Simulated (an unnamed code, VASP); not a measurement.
Two plane-wave programs on LiCl

```
Li Cl
1.0
     3.50669    0.00000    0.00000
    -1.75335    3.03688    0.00000
     0.00000    0.00000   17.17919
Li Cl
6 6
Cartesian
  0.0000 0.0000 3.2211
  0.0000 0.0000 11.8107
  0.0000 2.0246 8.9474
  1.7533 1.0123 0.3578
  0.0000 2.0246 14.6739
  1.7533 1.0123 6.0844
  0.0000 0.0000 5.3685
  0.0000 0.0000 13.9581
  0.0000 2.0246 16.8213
  1.7533 1.0123 8.2318
  0.0000 2.0246 11.0948
  1.7533 1.0123 2.5052
```

Alike in both runs: task relaxation of cell and atoms; functional PBE; k mesh 6 × 6 × 1; occupations gaussian, width 0.1 eV; no spin polarisation.

|  | VASP | unnamed code |
| --- | --- | --- |
| version | VASP 6.6.1 | unnamed code |
| potentials or method | VASP PAW PBE potentials, release 64 (Li_sv, Cl) | scalar-relativistic, plane waves, PAW |
| plane-wave cutoff (eV) | 600 | 420 |
| valence electrons in the cell | 60 | 60 |

```tsv
	VASP	unnamed code	unnamed code less VASP
gap on the k mesh at the Fermi level, each at its own relaxed structure (eV)	6.01	5.96	-0.049
relaxed volume (Å³/atom)	20.76	20.92	+0.160
relaxed length of the cell vector where the two differ most in proportion (Å)	3.887	3.904	+0.0165
```

Noted on VASP's run: the cutoff is under 1.25 times that of the potentials, so the pressure is a little rough; the volume moved by over 15 %.

How long it took:

|  | VASP | unnamed code |
| --- | --- | --- |
| wall time | not given | 26 s |
| run on | 1 core | 1 thread |
| processor | Intel Xeon 8259CL | Arm Neoverse V2 |
| launch command | `mpirun -np 1 vasp_std > vasp.out` | `dft run input.yaml --threads 1 --pin off --max-ram 2560MiB --backend cpu --events-out ev --progress --plain --runs-dir out` |

Each run was timed once on a host shared with other jobs, which can slow it. The unnamed code's time covers its whole relaxation, of 6 steps. The unnamed code was a development build. These times show the scale of the cost.
